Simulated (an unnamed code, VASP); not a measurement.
NaI in VASP and in the unnamed code

The input INCAR:

```
SYSTEM = NaI
PREC = Accurate
ENCUT = 520
EDIFF = 1E-7
ISMEAR = 0
SIGMA = 0.01
LREAL = .FALSE.
LASPH = .TRUE.
NELM = 150
ALGO = Normal
ISIF = 2
LWAVE = .FALSE.
LCHARG = .FALSE.
MAGMOM = 0 0 0 0 0 0
LORBIT = 11
LSORBIT = .TRUE.
GGA_COMPAT = .FALSE.
LORBMOM = .TRUE.
NBANDS = 26
```

The input KPOINTS:

```
Automatic mesh
0
G
  6 6 6
  0 0 0
```

The input POSCAR:

```
NaI
1.0
    0.0000000000      3.1310871851      3.1310871851
    3.1310871851      0.0000000000      3.1310871851
    3.1310871851      3.1310871851      0.0000000000
Na I
1 1
Direct
    0.0015968894      0.0015968894      0.0015968894
    0.5000000000      0.5000000000      0.5000000000
```

Input for the unnamed code:

```yaml
crystal:
  lattice:
    - [0.0, 3.13108718507, 3.13108718507]
    - [3.13108718507, 0.0, 3.13108718507]
    - [3.13108718507, 3.13108718507, 0.0]
  atoms:
    - { symbol: Na, position: [0.00159688942, 0.00159688942, 0.00159688942] }
    - { symbol: I, position: [0.5, 0.5, 0.5] }
kpoints:
  mp_grid: { grid: [6, 6, 6] }
scf:
  occupations: { method: fixed }
  convergence: { dr2_threshold: 1.0e-10 }
hamiltonian:
  xc: lda
  pseudopotentials: { kind: all_electron, lapw: { basis_error: 0.0005 } }
magnetization:
  noncollinear: true
  spin_orbit: true
output:
  forces: true
  stress: true
  eigenstates:
    kpoints:
      - [0.0, 0.0, 0.0]
      - [0.0, -0.5, -0.5]
      - [-0.5, 0.0, -0.5]
      - [-0.5, -0.5, 0.0]
      - [-0.5, 0.0, 0.0]
      - [0.0, -0.5, 0.0]
      - [0.0, 0.0, -0.5]
      - [-0.5, -0.5, -0.5]
  eigenvalues: true
```

Change from the starting cell: atom 1 moved by [0.01, 0.01, 0.01] A.

Alike in both runs: task single point; functional LDA; k mesh 6 × 6 × 6; non-collinear spin, spin-orbit coupling.

|  | VASP | unnamed code |
| --- | --- | --- |
| version | VASP 6.6.1 | unnamed code |
| potentials or method | VASP PAW LDA potentials, release 64 (Na_pv, I), cutoff 520 eV | all-electron LAPW |
| occupations | gaussian, width 0.01 eV | fixed |

The unnamed code gave:

```
pressure (GPa)                     : 0.0
rms of the force components (eV/Å) : 0.012
```

Question: What did VASP give for the same quantities?

Answer: Pressure (GPa): 0.1; rms of the force components (eV/Å): 0.012.

LDA's correlation is that of Perdew and Zunger in VASP and of Perdew and Wang (1992) in the unnamed code. Atom by atom the forces differ by 0.000 eV/Å (rms over components). The unnamed code ran all-electron here, and VASP with PAW potentials.

How long it took:

|  | VASP | unnamed code |
| --- | --- | --- |
| wall time | not given | 47 s |
| run on | 1 core | 1 thread |
| processor | Intel Xeon Platinum 8488C (Sapphire Rapids) | Arm Neoverse V2 |
| launch command | `mpirun -np 1 vasp_ncl > vasp.out` | `dft run input.yaml --threads 1 --pin off --max-ram 3072MiB --backend cpu --events-out ev --progress --plain --runs-dir out` |

Each time is that of a single run on a shared host, so it is rough. A run may also have computed things that aren't shown. The unnamed code was a development build.
